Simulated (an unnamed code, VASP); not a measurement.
Ge5W in VASP and in the unnamed code

```
Ge W
1.0
     0.00000    4.10776    4.10776
     4.10776    0.00000    4.10776
     4.10776    4.10776    0.00000
Ge W
5 1
Direct
  0.63664 0.63664 0.63664
  0.63664 0.63664 0.09008
  0.63664 0.09008 0.63664
  0.09008 0.63664 0.63664
  0.00000 0.00000 0.00000
  0.50000 0.50000 0.50000
```

Alike in both runs: task relaxation of cell and atoms; functional PBE; k mesh 4 × 4 × 4; occupations gaussian, width 0.1 eV; no spin polarisation.

|  | VASP | unnamed code |
| --- | --- | --- |
| version | VASP 6.6.1 | unnamed code |
| potentials or method | VASP PAW PBE potentials, release 64 (Ge_d, W_sv), cutoff 600 eV | scalar-relativistic, plane waves, PAW |
| valence electrons in the cell | 84 | 84 |

|  | VASP | unnamed code | unnamed code less VASP |
| --- | --- | --- | --- |
| gap on the k mesh at the Fermi level, each at its own relaxed structure (eV) | none | none | - |
| relaxed volume (Å³/atom) | 31.73 | 31.73 | 0.000 |
| relaxed length of the cell vector where the two differ most in proportion (Å) | 6.457 | 6.457 | 0.0000 |

A gap of «none» marks a metal or a gap that the smearing closes.

Neither program's run includes spin-orbit coupling. Noted on VASP's run: the volume moved by over 15 %.

Time and hardware:

- unnamed code: 46 s of wall time on 1 thread of an Intel Xeon at 2.7 GHz, started by `dft run input.yaml --threads 1 --pin off --max-ram 2560MiB --backend cpu --events-out ev --progress --plain --runs-dir out`.

Each time is that of a single run on a host shared with other jobs, which can slow it. The unnamed code's time covers its whole relaxation, of 8 steps. The unnamed code was a development build.
